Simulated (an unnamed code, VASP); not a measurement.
Ru: VASP beside the unnamed code

```
Ru
1.0
     2.67406    0.00000    0.00000
    -1.33703    2.31580    0.00000
     0.00000    0.00000    4.22676
Ru
2
Direct
  0.30311 0.60621 0.25000
  0.69689 0.39379 0.75000
```

Change from the starting cell: mode 4 frozen in at +0.000 Å and mode 5 at -0.140 Å (largest displacements).

Alike in both runs: task single point; functional LDA; k mesh 21 × 21 × 10; occupations gaussian, width 0.15 eV; no spin polarisation.

```csv
,VASP,unnamed code
version,VASP 6.6.1,unnamed code
potentials or method,"VASP PAW LDA potentials, release 64 (Ru_pv)","scalar-relativistic, plane waves, PAW"
plane-wave cutoff (eV),520,420
valence electrons in the cell,28,32
```

|  | VASP | unnamed code | unnamed code less VASP |
| --- | --- | --- | --- |
| gap on the k mesh at the Fermi level (eV) | none | none | - |
| pressure (GPa) | 4.9 | 3.9 | -0.97 |
| traceless stress, the component that is largest in VASP (GPa) | -8.91 | -8.74 | +0.173 |
| rms of the force components (eV/Å) | 1.284 | 1.285 | +0.0010 |

The unnamed code warns that its potentials were made for another functional, while VASP's fit it. LDA's correlation is that of Perdew and Zunger in VASP and of Perdew and Wang (1992) in the unnamed code. Atom by atom the forces differ by 0.001 eV/Å (rms over components). A gap of «none» marks a metal or a gap that the smearing closes. VASP's potentials hold 28 valence electrons a cell and the unnamed code's 32, so a difference there can come from the potentials and not from the codes.

Run times:

|  | VASP | unnamed code |
| --- | --- | --- |
| wall time | not given | 30 s |
| run on | 1 core | 1 thread |
| processor | Intel Xeon Platinum 8559C (Emerald Rapids) | Arm Neoverse N1 |
| launch command | `mpirun -np 1 vasp_std > vasp.out` | `dft run input.yaml --threads 1 --pin off --max-ram 2048MiB --backend cpu --events-out ev --progress --plain --runs-dir out` |

Each run was timed once on a shared host, so it is rough. A time includes anything else that the run computed. The unnamed code was a development build.
